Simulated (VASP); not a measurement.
Here is a VASP 6.6.1 calculation.

POSCAR

```
Co
1.0
    2.5070990100      0.0000000000      0.0000000000
   -1.2535495000      2.1712114300      0.0000000000
    0.0000000000      0.0000000000      4.0686000000
Co
2
Direct
    0.3333333300      0.6666666700      0.2500000000
    0.6666666700      0.3333333300      0.7500000000
```

File INCAR.step1:

```
SYSTEM = Co
  PREC = Accurate
  ENCUT = 520
  ISMEAR = -1
  SIGMA = 0.1
  LREAL = .FALSE.
  LASPH = .TRUE.
  NELM = 150
  ISPIN = 2
  MAGMOM = 0 0
  NUPDOWN = 0.0
  LMAXMIX = 4
  NBANDS = 20
  GGA = PE
  ALGO = Normal
  EDIFF = 1E-4
  LWAVE = .TRUE.
  LCHARG = .FALSE.
```

The input INCAR.step2:

```
SYSTEM = Co
  PREC = Accurate
  ENCUT = 520
  EDIFF = 1E-6
  ISMEAR = -1
  SIGMA = 0.1
  LREAL = .FALSE.
  LASPH = .TRUE.
  NELM = 150
  ALGO = Normal
  ISIF = 2
  LWAVE = .FALSE.
  LCHARG = .TRUE.
  ISPIN = 2
  MAGMOM = 0 0
  LORBIT = 11
  NUPDOWN = 0.0
  LMAXMIX = 4
  METAGGA = R2SCAN
  LMIXTAU = .TRUE.
  LELF = .TRUE.
  LVHAR = .TRUE.
  NBANDS = 20
  ISTART = 1
```

The input KPOINTS:

```
regular mesh
0
G
  13 13 7
  0 0 0
```

Potentials or basis: VASP PAW PBE potentials, release 64 (Co).

Launch:

```bash
$ cat potpaw_PBE.64/Co/POTCAR > POTCAR
$ cp INCAR.step1 INCAR
$ mpirun -np 1 vasp_std > vasp.out
$ cp INCAR.step2 INCAR
$ mpirun -np 1 vasp_std > vasp.out
```

**Question.** What does it give for the pressure?

**Answer.** -22.4 GPa.

Stress tensor (GPa, compression positive):
```
-21.80   0.00   0.00
  0.00 -21.80   0.00
  0.00   0.00 -23.64
```

Caveat: the cell stands under tension; the PAW data sets were made with another functional, which shifts forces and pressure a little; the total moment is fixed, so each spin has its own Fermi level.

Time and hardware: the r2SCAN single point behind this (2 atoms in its input) took 3.4 min of wall time on one MPI rank of AMD EPYC 7R13 (Zen 3). The host was shared with other jobs, which can slow a run.
